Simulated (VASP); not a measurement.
# In14GaP16 (a cell with a defect) in VASP: notebook, part 3 of 3

VASP 6.6.1.

### 5 Single point, PBE

Contents of INCAR:

```
PREC = Accurate
ENCUT = 400
EDIFF = 1E-6
ISMEAR = -1
SIGMA = 0.01
LREAL = Auto
LASPH = T
NELM = 120
ALGO = Normal
ISIF = 2
LWAVE = F
LCHARG = F
GGA = PE
NBANDS = 158
NELECT = 278.0
GGA_COMPAT = F
```

Contents of KPOINTS:

```
Automatic mesh
0
Gamma
  1 1 1
  0.25 0.25 0.25
```

Contents of POSCAR:

```
In14GaP16
1.0
   -5.9082634700      5.9082634700     -5.9082634700
    5.9082634700      5.9082634700      5.9082634700
    5.9082634700     -5.9082634700     -5.9082634700
Ga In P
1 14 16
Direct
    0.0420772535      0.0343891231      0.1157544012
   -0.0032083031      0.2355742101      0.7309359208
    0.0055023782      0.4859572554      0.5050610920
    0.0010651184      0.7422163081      0.2595403045
    0.2338545001     -0.0004985390      0.7305892031
    0.2520559565      0.5002959863      0.2440658761
    0.2435901864      0.7550189701     -0.0051329803
    0.4856409188      0.0049496777      0.5016444367
    0.5029698684      0.2538969373      0.2441354397
    0.4988004538      0.5001200463     -0.0137641966
    0.5114347076      0.7447161120      0.7569838452
    0.7497932383      0.0046514513      0.2588542315
    0.7529078591      0.2393820125     -0.0077132647
    0.7416270487      0.5121384677      0.7553840520
    0.7610535689      0.7628278635      0.5118867863
    0.0025354320      0.0041622213      0.7768997648
    0.0193851375      0.2392177511      0.4913447098
   -0.0017551688      0.4888808725      0.2488876821
    0.0024895640      0.7687202886      0.0165495328
    0.2359206740      0.0136933636      0.4864968386
    0.2752103064      0.2733312433      0.2800181489
    0.2439842954      0.5007064284     -0.0102891485
    0.2554253898      0.7560512531      0.7480439087
    0.4952430634      0.0009946239      0.2489274569
    0.5005881195      0.2451376800     -0.0113474120
    0.4732184870      0.4753890909      0.7219377608
    0.5024842773      0.7569907000      0.5032889977
    0.7746623053      0.0010757814      0.0141957109
    0.7531463386      0.2562918881      0.7470921062
    0.7576544314      0.5050995128      0.5040712919
    0.7449155784      0.7454235110      0.2491955559
```

Potentials or basis: VASP PAW PBE potentials, release 64 (Ga_d, In_d, P).

Started as:

```sh
> cat potpaw_PBE.64/Ga_d/POTCAR potpaw_PBE.64/In_d/POTCAR potpaw_PBE.64/P/POTCAR > POTCAR
> mpirun -np 1 vasp_std > vasp.out
```

OUTCAR:

```text
PREC = Accurate
   ENCUT = 400
   EDIFF = 1E-6
   ISMEAR = -1
   LREAL = Auto
   LASPH = T
   NELM = 120
   ISIF = 2
   GGA = PE
   NELECT = 278.0

 ion  position               nearest neighbor table
   1  0.042  0.034  0.116-  21 2.28  19 2.40  28 2.44
   2  0.997  0.236  0.731-  17 2.55  16 2.58  29 2.63  22 2.63  12 3.95   5 3.95  15 3.95   3 3.98

[... 415 lines left out ...]
  -------------------------------------------------------------------------------------
  Total       27.0537980     28.8432548     26.4006280     -0.9834555      1.2588909     -0.3498521
  in kB       52.5411135     56.0164130     51.2725938     -1.9099665      2.4448889     -0.6794468
  external PRESSURE =      53.2767068 kB  Pullay stress =       0.0000000 kB

 VOLUME and BASIS-vectors are now :
 -----------------------------------------------------------------------------
  energy-cutoff  :      400.00
  volume of cell :      824.97
      direct lattice vectors                 reciprocal lattice vectors
    -5.908263470  5.908263470 -5.908263470     0.000000000  0.084627235 -0.084627235
     5.908263470  5.908263470  5.908263470     0.084627235  0.084627235  0.000000000
     5.908263470 -5.908263470 -5.908263470     0.084627235  0.000000000 -0.084627235

 POSITION                                       TOTAL-FORCE (eV/Angst)
 -----------------------------------------------------------------------------------
      0.63848     -0.23212     -0.72933        -0.771206      0.331162      1.003269
     -0.17891      2.96258     -8.81604         0.036390     -0.016580      0.007795
      5.82269     -0.08036     -0.14538         0.021288     -0.047237     -0.006403
      5.91235      2.85807      2.84548         0.139608      0.102221     -0.072597
      8.84016      2.97048      0.20713        -0.047285     -0.004017     -0.038403
      2.90867      3.00309      0.02466        -0.059533     -0.025825     -0.037062
[... 23 lines left out ...]
      1.48603      4.48250     -4.47035         0.005028     -0.018299      0.032733
      1.47531      7.33300     -1.46931         0.015772      0.029471     -0.024554
 -----------------------------------------------------------------------------------
    total drift:                                0.002448     -0.002197     -0.001883

  FREE ENERGIE OF THE ION-ELECTRON SYSTEM (eV)
  ---------------------------------------------------
  free  energy   TOTEN  =      -112.6271188242 eV

  energy  without entropy=     -112.6271188242  energy(sigma->0) =     -112.62711882
```

OSZICAR:

```text
N       E                     dE             d eps       ncg     rms          rms(c)
DAV:   1     0.293881261640E+04    0.29388E+04   -0.10252E+05   316   0.170E+03
DAV:   2     0.428503783573E+03   -0.25103E+04   -0.24723E+04   316   0.491E+02
DAV:   3    -0.681733368321E+02   -0.49668E+03   -0.47032E+03   354   0.227E+02
DAV:   4    -0.118483359123E+03   -0.50310E+02   -0.49425E+02   384   0.661E+01
DAV:   5    -0.120517223454E+03   -0.20339E+01   -0.20198E+01   480   0.133E+01    0.229E+01
DAV:   6    -0.112856942484E+03    0.76603E+01   -0.19675E+01   408   0.198E+01    0.129E+01
DAV:   7    -0.112647821082E+03    0.20912E+00   -0.71453E+00   472   0.640E+00    0.495E+00
DAV:   8    -0.112611379314E+03    0.36442E-01   -0.96159E-01   408   0.459E+00    0.295E+00
DAV:   9    -0.112623229968E+03   -0.11851E-01   -0.17640E-01   400   0.229E+00    0.855E-01
DAV:  10    -0.112624392480E+03   -0.11625E-02   -0.30871E-02   432   0.117E+00    0.427E-01
DAV:  11    -0.112626420547E+03   -0.20281E-02   -0.70696E-03   432   0.324E-01    0.204E-01
DAV:  12    -0.112626954458E+03   -0.53391E-03   -0.13869E-03   472   0.176E-01    0.710E-02
DAV:  13    -0.112627104835E+03   -0.15038E-03   -0.30419E-04   384   0.815E-02    0.262E-02
DAV:  14    -0.112627116542E+03   -0.11707E-04   -0.39465E-05   472   0.259E-02    0.157E-02
DAV:  15    -0.112627119361E+03   -0.28190E-05   -0.16270E-05   312   0.156E-02    0.775E-03
DAV:  16    -0.112627118824E+03    0.53717E-06   -0.15726E-06   232   0.636E-03
   1 F= -.11262712E+03 E0= -.11262712E+03  d E =-.128354E-11
```

Run time: 5.4 min. Hardware: 1 thread of Intel Xeon (Emerald Rapids), shared host; peak memory 0.7 GiB.

Results:

```
Free energy   : -112.6271 eV
Largest force : 1.308 eV/Å
```

Forces on the atoms (eV/Å):
```
Ga  -0.771  0.331  1.003
In   0.036 -0.017  0.008
In   0.021 -0.047 -0.006
In   0.140  0.102 -0.073
In  -0.047 -0.004 -0.038
In  -0.060 -0.026 -0.037
In  -0.038  0.041 -0.077
In   0.025 -0.072 -0.017
In   0.025 -0.036  0.053
In   0.011  0.009 -0.021
In  -0.052 -0.035  0.018
In   0.077  0.043 -0.126
In   0.086  0.060  0.018
In  -0.031 -0.032  0.018
In   0.035  0.001 -0.046
P    0.024 -0.008 -0.047
P    0.114  0.013 -0.083
P    0.060  0.045  0.007
P   -0.126 -0.032 -0.027
P    0.126  0.032 -0.119
P    0.244 -0.232 -0.244
P    0.011 -0.017 -0.048
P    0.003 -0.018 -0.040
P    0.007  0.012 -0.046
P    0.026 -0.028 -0.032
P    0.018 -0.021 -0.036
P   -0.047 -0.011 -0.024
P    0.056 -0.036  0.071
P    0.006 -0.026 -0.016
P    0.005 -0.018  0.033
P    0.016  0.029 -0.025
```

Caveat: the k points lie up to 0.75 Å⁻¹ apart; the cell carries a net charge on a neutralising background, which shifts energy and pressure; the cell is charged against a uniform background, so pressure and absolute levels hang on convention; spin-orbit coupling is left out, which moves the levels of the heavy elements.
